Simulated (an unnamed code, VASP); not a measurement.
**Two plane-wave programs on Na**

```
Na
1.0
     3.76700    0.00000    0.00000
    -1.88350    3.26232    0.00000
     0.00000    0.00000    6.15400
Na
2
Direct
  0.33333 0.66667 0.17688
  0.66667 0.33333 0.75000
```

Alike in both runs: task single point; functional PBEsol; k mesh 12 × 12 × 8; occupations gaussian, width 0.15 eV; no spin polarisation.

|  | VASP | unnamed code |
| --- | --- | --- |
| version | VASP 6.6.1 | unnamed code |
| potentials or method | VASP PAW PBE potentials, release 64 (Na_pv) | scalar-relativistic, plane waves, PAW |
| plane-wave cutoff (eV) | 520 | 420 |
| valence electrons in the cell | 14 | 18 |

|  | VASP | unnamed code | unnamed code less VASP |
| --- | --- | --- | --- |
| gap on the k mesh at the Fermi level (eV) | none | none | - |
| pressure (GPa) | 0.1 | 0.1 | 0.00 |
| traceless stress, the component that is largest in VASP (GPa) | 0.13 | 0.13 | -0.002 |
| rms of the force components (eV/Å) | 0.182 | 0.182 | -0.0005 |

VASP's potentials were made for PBE, not for PBEsol. Atom by atom the forces differ by 0.001 eV/Å (rms over components). A gap of «none» marks a metal or a gap that the smearing closes. The functional is the same, so the differences come from potentials, cutoffs and numerics. VASP's potentials hold 14 valence electrons a cell and the unnamed code's 18, so a difference there can come from the potentials and not from the codes.

Cost of the runs:

|  | VASP | unnamed code |
| --- | --- | --- |
| wall time | not given | 6.2 s |
| run on | 1 core | 1 thread |
| processor | Intel Xeon 8259CL | Arm Neoverse V1 |
| launch command | `mpirun -np 1 vasp_std > vasp.out` | `dft run input.yaml --threads 1 --pin off --max-ram 2560MiB --backend cpu --events-out ev --progress --plain --runs-dir out` |

Each run was timed once on a shared host, so it is rough. A run may also have computed things that aren't shown. The unnamed code was a development build.
